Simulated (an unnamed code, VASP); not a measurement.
InGa3P4: VASP beside the unnamed code

File INCAR:

```
ALGO = Normal ; EDIFF = 1E-7
EDIFFG = -0.015 ; ENCUT = 600
GGA = PS ; IBRION = 2
ISIF = 3 ; ISMEAR = 0
LASPH = T ; LCHARG = F
LREAL = F ; LWAVE = F
NELM = 100 ; NSW = 80
PREC = Accurate ; SIGMA = 0.02
```

File KPOINTS:

```
k-points
0
Gamma
  8 4 4
```

POSCAR

```
InGa3P4
1.0
    1.9560527534      3.3879827511      0.0000000000
    0.0000000000      0.0000000000      6.4413122733
    5.8681582601     -3.3879827511      0.0000000000
Ga In P
3 1 4
Direct
    0.5000000000      0.4999668900      0.1666666667
    1.0000000000      0.4999668900      0.6666666667
    0.5000000000     -0.0000331100      0.8333333333
    1.0000000000     -0.0000331100      0.3333333333
    0.5000000000      0.8740331100      0.1666666667
    1.0000000000      0.8740331100      0.6666666667
    0.5000000000      0.3740331100      0.8333333333
    1.0000000000      0.3740331100      0.3333333333
```

Input for the unnamed code:

```yaml
crystal:
  lattice:
    - [1.9560527534, 3.3879827511, 0.0]
    - [0.0, 0.0, 6.4413122733]
    - [5.8681582601, -3.3879827511, 0.0]
  atoms:
    - { symbol: Ga, position: [0.5, 0.49996689, 0.1666666667] }
    - { symbol: Ga, position: [1.0, 0.49996689, 0.6666666667] }
    - { symbol: Ga, position: [0.5, -3.311e-05, 0.8333333333] }
    - { symbol: In, position: [1.0, -3.311e-05, 0.3333333333] }
    - { symbol: P, position: [0.5, 0.87403311, 0.1666666667] }
    - { symbol: P, position: [1.0, 0.87403311, 0.6666666667] }
    - { symbol: P, position: [0.5, 0.37403311, 0.8333333333] }
    - { symbol: P, position: [1.0, 0.37403311, 0.3333333333] }
basis:
  ecutwfc: 420
kpoints:
  mp_grid: { grid: [8, 4, 4] }
hamiltonian:
  xc: pbesol
scf:
  occupations: { method: gaussian, width: 0.02 }
output:
  forces: true
  stress: true
  eigenvalues: true
relax:
  adjacent_minimum: "off"
  f_tol: 0.015
  max_steps: 60
  cell: { stress_tol: 0.15 }
```

Alike in both runs: task relaxation of cell and atoms; functional PBEsol; k mesh 8 × 4 × 4; occupations gaussian, width 0.02 eV; no spin polarisation.

```csv
,VASP,unnamed code
version,VASP 6.6.1,unnamed code
potentials or method,"VASP PAW PBE potentials, release 64 (Ga_d, In_d, P), cutoff 600 eV","scalar-relativistic, plane waves, PAW"
valence electrons in the cell,72,72
```

VASP gave:

| Property | Result |
| --- | --- |
| gap on the k mesh at the Fermi level, each at its own relaxed structure (eV) | 0.98 |
| relaxed volume (Å³/atom) | 21.33 |
| relaxed length of the cell vector where the two differ most (Å) | 6.443 |

What did the unnamed code give for the same quantities?

gap on the k mesh at the Fermi level, each at its own relaxed structure (eV): 0.98; relaxed volume (Å³/atom): 21.34; relaxed length of the cell vector where the two differ most (Å): 6.444.

VASP's potentials were made for PBE, not for PBEsol.

Time and hardware:

|  | VASP | unnamed code |
| --- | --- | --- |
| wall time | not given | 188 s |
| run on | 1 core | 1 thread |
| processor | virtual AMD Turin | Intel Xeon Platinum 8259CL (Skylake/Cascade Lake) |
| launch command | `mpirun -np 1 vasp_std > vasp.out` | `dft run input.yaml --threads 1 --pin off --max-ram 2560MiB --backend cpu --events-out ev --progress --plain --runs-dir out` |

Each time is that of a single run on a host shared with other jobs, which can slow it. The unnamed code's time covers its whole relaxation, of 5 steps. The unnamed code was a development build.
